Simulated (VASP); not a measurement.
Set up this calculation in VASP 6.6.1, as the native input.

* Task: relaxation of shape and atoms at fixed volume
* Functional: r2SCAN
* Dispersion: D4
* Potentials or basis: VASP PAW PBE potentials, release 64 (Si, Se)
* Cutoff: 550 eV
* k mesh: 6 × 6 × 6
* Occupations: gaussian, width 0.05 eV
* Spin: no spin polarisation
* Dipole correction: no
* Further INCAR settings: ALGO = Normal; EDIFF = 1e-07; IBRION = 2; EDIFFG = -0.01; NSW = 60; ISIF = 4

The system is SiSe2.

```
CELL_PARAMETERS angstrom
-2.94043 4.79199 2.89853
2.94043 -4.79199 2.89853
2.94043 4.79199 -2.89853
ATOMIC_POSITIONS crystal
Si 0.25000 0.25000 0.00000
Si 0.75000 0.75000 0.00000
Se 0.12388 0.78376 0.90764
Se 0.87612 0.21624 0.09236
Se 0.62388 0.71624 0.34012
Se 0.37612 0.28376 0.65988
```

These files were run (other wordings do the same):

POSCAR

```
SiSe2
1.0
   -2.9404327875      4.7919883230      2.8985290441
    2.9404327875     -4.7919883230      2.8985290441
    2.9404327875      4.7919883230     -2.8985290441
Si Se
2 4
Direct
    0.2500000000      0.2500000000      0.0000000000
    0.7500000000      0.7500000000      0.0000000000
    0.1238792211      0.7837596140      0.9076388351
    0.8761207789      0.2162403860      0.0923611649
    0.6238792211      0.7162403860      0.3401196071
    0.3761207789      0.2837596140      0.6598803929
```

INCAR.step1

```
ALGO = Normal
EDIFF = 1E-5
EDIFFG = -0.005
ENCUT = 550
GGA = PE
GGA_COMPAT = F
IBRION = 2
ISIF = 3
ISMEAR = 0
LASPH = T
LCHARG = F
LREAL = F
LWAVE = T
NELM = 120
NELMIN = 4
NSW = 100
PREC = Accurate
SIGMA = 0.05
```

INCAR.step2

```
ALGO = Normal
EDIFF = 1E-7
EDIFFG = -0.01
ENCUT = 550
GGA_COMPAT = F
IBRION = 2
ISIF = 4
ISMEAR = 0
ISTART = 1
IVDW = 13
LASPH = T
LCHARG = F
LMIXTAU = T
LREAL = F
LWAVE = F
METAGGA = R2SCAN
NELM = 120
NELMIN = 4
NSW = 60
PREC = Accurate
SIGMA = 0.05
VDW_A1 = 0.51559235
VDW_A2 = 5.77342911
VDW_S6 = 1.0
VDW_S8 = 0.6018749
```

KPOINTS

```
k-points
0
Gamma
  6 6 6
```

Potentials or basis: VASP PAW PBE potentials, release 64 (Si, Se).

The run is started by

```console
$ cat potpaw_PBE.64/Si/POTCAR potpaw_PBE.64/Se/POTCAR > POTCAR
$ cp INCAR.step1 INCAR
$ mpirun -np 1 vasp_std > vasp.out
$ cp INCAR.step2 INCAR
$ mpirun -np 1 vasp_std > vasp.out
```

Results of the run:

```json
{"Energy gained by relaxing": "1.8 meV/atom", "Ionic steps": "5", "Pressure after relaxing": "0.6 GPa", "Largest force after relaxing": "0.009 eV/Å", "Band gap on the k mesh": "2.00 eV (least direct gap 2.24 eV)", "Dispersion energy per atom": "-0.113 eV"}
```

Caveat: the PAW data sets were made with another functional, which shifts forces and pressure a little.

It took 83 min on 1 thread of Oxide Virtual Turin-like Processor, on a shared host, peak memory 0.43 GiB.
